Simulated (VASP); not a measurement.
Runs of VASP 6.6.1 on GaP. The structure is that of space group F-43m (No. 216), or close to it. The cells are those of the table. 

```tsv
task	spin	cell	k mesh	smearing	gap on the mesh (eV)	pressure (GPa)
single point	off	a = 3.575 Å, angles 60.0°, 2 atoms	10 × 10 × 10	gaussian 0.01 eV	(a)	29.7
single point	off	a = 3.575 Å, angles 60.0°, 2 atoms	8 × 8 × 8	fermi-dirac 0.05 eV	0.95	29.7
single point	off	a = 3.803 Å, angles 60.0°, 2 atoms	8 × 8 × 8	gaussian 0.02 eV	1.43	2.9
relaxation of cell and atoms	off	relaxed to 30 GPa from a = 3.575 Å, angles 60.0°, 2 atoms	10 × 10 × 10	gaussian 0.01 eV	0.95	30.0
single point	collinear, zero start	a = 3.807, b = 3.750, c = 3.750 Å, angles 61.0, 59.5, 59.5°, 2 atoms	8 × 8 × 8	gaussian 0.02 eV	1.10	5.8
single point	off	a = 3.807, b = 3.750, c = 3.750 Å, angles 61.0, 59.5, 59.5°, 2 atoms	8 × 8 × 8	gaussian 0.02 eV	1.10	5.8
relaxation of cell and atoms	off	relaxed to 30 GPa from a = 3.846 Å, angles 60.0°, 2 atoms	8 × 8 × 8	fermi-dirac 0.05 eV	0.95	30.0
```

Alike in all rows: level PBEsol; potentials or basis VASP PAW PBE potentials, release 64 (Ga_d, P); cutoff (eV) 500.

Q: Estimate the missing entries.

A: (a) 0.96.

Caveats: the PAW data sets were made with another functional, which shifts forces and pressure a little; the cell stands under pressure (at least some runs); the cell is relaxed towards a set pressure, so the run minimises the enthalpy, not the energy (at least some runs).

A k mesh can miss the band edges, and the runs leave out spin-orbit coupling on Ga.

Wall time of the runs with 2 atoms in the input: PBEsol single point (5 runs), 11 to 47 s each; PBEsol cell relaxation (2 runs), 46 to 86 s each. They ran on one MPI rank of AMD EPYC 7R13 (Zen 3) or Intel Xeon Platinum 8488C (Sapphire Rapids). Launch command: `mpirun -np 1 vasp_std > vasp.out`. This isn't a like-for-like benchmark. The hosts were shared with other jobs.
